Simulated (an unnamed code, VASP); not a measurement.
**Two plane-wave programs on LaB2Ir3**

The input INCAR:

```
SYSTEM = LaB2Ir3
PREC = Accurate
ENCUT = 500
EDIFF = 1E-6
ISMEAR = 0
SIGMA = 0.1
LREAL = .False.
LASPH = .True.
NELM = 200
ALGO = Normal
ISIF = 2
LWAVE = .False.
LCHARG = .False.
GGA = PS
NBANDS = 31
GGA_COMPAT = .False.
LMAXMIX = 6
```

KPOINTS

```
regular mesh
0
Gamma
  6 6 6
  0 0 0
```

POSCAR

```
LaB2Ir3
1.0
    5.5614159200      0.0000000000      0.0000000000
   -2.7807079600      4.8163274700      0.0000000000
    0.0000000000      0.0000000000      3.1263522300
La B Ir
1 2 3
Direct
    0.0000000000      0.0000000000      0.0000000000
    0.3333333333      0.6666666667      0.0000000000
    0.6666666667      0.3333333333      0.0000000000
    0.5000000000      0.0000000000      0.5000000000
    0.5000000000      0.5000000000      0.5000000000
    0.0000000000      0.5000000000      0.5000000000
```

Input for the unnamed code:

```yaml
crystal:
  lattice:
    - [5.56141592, 0.0, 0.0]
    - [-2.78070796, 4.81632747, 0.0]
    - [0.0, 0.0, 3.12635223]
  atoms:
    - { symbol: La, position: [0.0, 0.0, 0.0] }
    - { symbol: B, position: [0.3333333333, 0.6666666667, 0.0] }
    - { symbol: B, position: [0.6666666667, 0.3333333333, 0.0] }
    - { symbol: Ir, position: [0.5, 0.0, 0.5] }
    - { symbol: Ir, position: [0.5, 0.5, 0.5] }
    - { symbol: Ir, position: [0.0, 0.5, 0.5] }
basis:
  ecutwfc: 420
kpoints:
  mp_grid: { grid: [6, 6, 6] }
hamiltonian:
  xc: pbesol
scf:
  occupations: { method: gaussian, width: 0.1 }
output:
  forces: true
  stress: true
  eigenvalues: true
```

Alike in both runs: task single point; functional PBEsol; k mesh 6 × 6 × 6; occupations gaussian, width 0.1 eV; no spin polarisation.

|  | VASP | unnamed code |
| --- | --- | --- |
| version | VASP 6.6.1 | unnamed code |
| potentials or method | VASP PAW PBE potentials, release 64 (La, B, Ir) | scalar-relativistic, plane waves, PAW |
| plane-wave cutoff (eV) | 500 | 420 |
| valence electrons in the cell | 44 | 68 |

VASP gave:

| Property | Result |
| --- | --- |
| gap on the k mesh at the Fermi level (eV) | none |
| pressure (GPa) | -5.0 |
| traceless stress, the component that is largest in VASP (GPa) | 1.66 |

Question: Which values does the unnamed code return?

Answer: gap on the k mesh at the Fermi level (eV): none; pressure (GPa): -5.5; traceless stress, the component that is largest in VASP (GPa): 1.54.

VASP's potentials were made for PBE, not for PBEsol. A gap of «none» marks a metal or a gap that the smearing closes. VASP's potentials hold 44 valence electrons a cell and the unnamed code's 68, so a difference there can come from the potentials and not from the codes.

Neither program's run includes spin-orbit coupling.

Cost of the runs:

- unnamed code: 1.5 s of wall time on 8 threads of an Intel Xeon Platinum 8259CL (Skylake/Cascade Lake), started by `dft run input.yaml --threads 8 --pin off --max-ram 14336MiB --backend cpu --events-out ev --progress --plain --runs-dir out`.

Each time is that of a single run on a shared host, so it is rough. A run may also have computed things that aren't shown. The unnamed code was a development build.
